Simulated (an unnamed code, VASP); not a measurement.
## One calculation of C, two programs

```
C
1.0
     0.00000    1.75102    1.70935
     1.75102    0.00000    1.70935
     1.75102    1.75102    0.00000
C
2
Cartesian
  1.7510 1.7510 1.7093
  2.6265 2.6265 2.5640
```

Alike in both runs: task single point; functional LDA; k mesh 12 × 12 × 12; occupations gaussian, width 0.05 eV; no spin polarisation.

```csv
,VASP,unnamed code
version,VASP 6.6.1,unnamed code
potentials or method,"VASP PAW LDA potentials, release 64 (C), cutoff 520 eV","scalar-relativistic, plane waves, PAW"
valence electrons in the cell,8,8
```

The unnamed code gave:

```
gap on the k mesh at the Fermi level (eV)                     : 3.70
least direct gap on the mesh (eV)                             : 5.32
pressure (GPa)                                                : 25.2
traceless stress, the component that is largest in VASP (GPa) : 15.74
```

Task: Which values does VASP return?

Result: gap on the k mesh at the Fermi level (eV): 3.69; least direct gap on the mesh (eV): 5.32; pressure (GPa): 27.2; traceless stress, the component that is largest in VASP (GPa): 15.71.

LDA's correlation is that of Perdew and Zunger in VASP and of Perdew and Wang (1992) in the unnamed code.

Run times:

|  | VASP | unnamed code |
| --- | --- | --- |
| wall time | not given | 1.2 s |
| run on | 1 core | 1 thread |
| processor | Intel Xeon 6975P-C | Arm Neoverse V2 |
| launch command | `mpirun -np 1 vasp_std > vasp.out` | `dft run input.yaml --threads 1 --pin off --max-ram 2048MiB --backend cpu --events-out ev --progress --plain --runs-dir out` |

Each time is that of a single run on a host shared with other jobs, which can slow it. A run may also have computed things that aren't shown. The unnamed code was a development build.
